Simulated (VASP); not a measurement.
A run of VASP 6.6.1:

INCAR

```
SYSTEM = Cs6Ga17
ALGO     = Normal         ! electronic algorithm
EDIFF    = 1E-6           ! SCF threshold, eV
ENCUT    = 400            ! plane-wave cutoff, eV
GGA      = CA             ! functional
GGA_COMPAT= .FALSE.      
ISIF     = 2              ! what is computed and relaxed
ISMEAR   = 0              ! smearing method
LASPH    = .TRUE.         ! aspherical terms in the spheres
LCHARG   = .FALSE.        ! write CHGCAR
LREAL    = .FALSE.        ! projectors in reciprocal space
LWAVE    = .FALSE.        ! write WAVECAR
NBANDS   = 154            ! bands
NELM     = 120            ! most SCF steps
PREC     = Accurate       ! precision mode
SIGMA    = 0.1            ! smearing width, eV
```

The input KPOINTS:

```
k-points
0
G
  3 3 2
  0 0 0
```

File POSCAR:

```
Cs6Ga17
1.0
   -3.1617689300      3.1617689300      7.8285062400
    3.1617689300     -3.1617689300      7.8285062400
    6.3235378600      6.3235378600    -15.6570124800
Cs Ga
6 17
Direct
    0.0026376060      0.0030174567      0.0014015888
    0.3728352168      0.8729190417      0.2492374577
    0.1215163007      0.6357411021      0.2483511659
    0.0061310088      0.0023479999      0.5038295129
    0.3730711955      0.8569655072      0.7444568380
    0.1426405704      0.6279083221      0.7552776003
    0.5936047293      0.3219152039      0.3439701870
    0.6720945561      0.3813089167      0.1425543770
    0.0737953794      0.3823006882      0.3510312659
    0.5086056461      0.4948351901      0.0013182494
    0.7878855879      0.5717994301      0.3955723134
    0.4392710155      0.2267665552      0.1124875055
    0.7644940111      0.9890594413      0.0965661966
   -0.0888439868      0.1628711188      0.3390858167
    0.6140475438      0.3083514220      0.8488431032
    0.6978041866      0.3813308699      0.6532457924
    0.6152957297      0.9120998355      0.6520112778
    0.0944020053      0.3768287164      0.8465851108
    0.4884215783      0.4983503557      0.4975131911
    0.7760517507      0.5583712322      0.8915903763
    0.4278715297      0.2158476548      0.5995244409
    0.7767918811      0.9793150617      0.6030579059
    0.0161121435      0.2208492746      0.8943941865
```

Potentials or basis: VASP PAW LDA potentials, release 64 (Cs_sv, Ga_d).

The run is started by

```sh
$ cat potpaw_LDA.64/Cs_sv/POTCAR potpaw_LDA.64/Ga_d/POTCAR > POTCAR
$ mpirun -np 1 vasp_std > vasp.out
```

Hardware: 1 thread of Intel(R) Xeon(R) 6975P-C (Granite Rapids), with other jobs on the host.

Q: How long does it take, and how much memory?

A: Run time: 18 min on 1 thread of Intel(R) Xeon(R) 6975P-C (Granite Rapids), on a shared host, peak memory 0.84 GiB. Counts: scf iterations 17, k points 10.
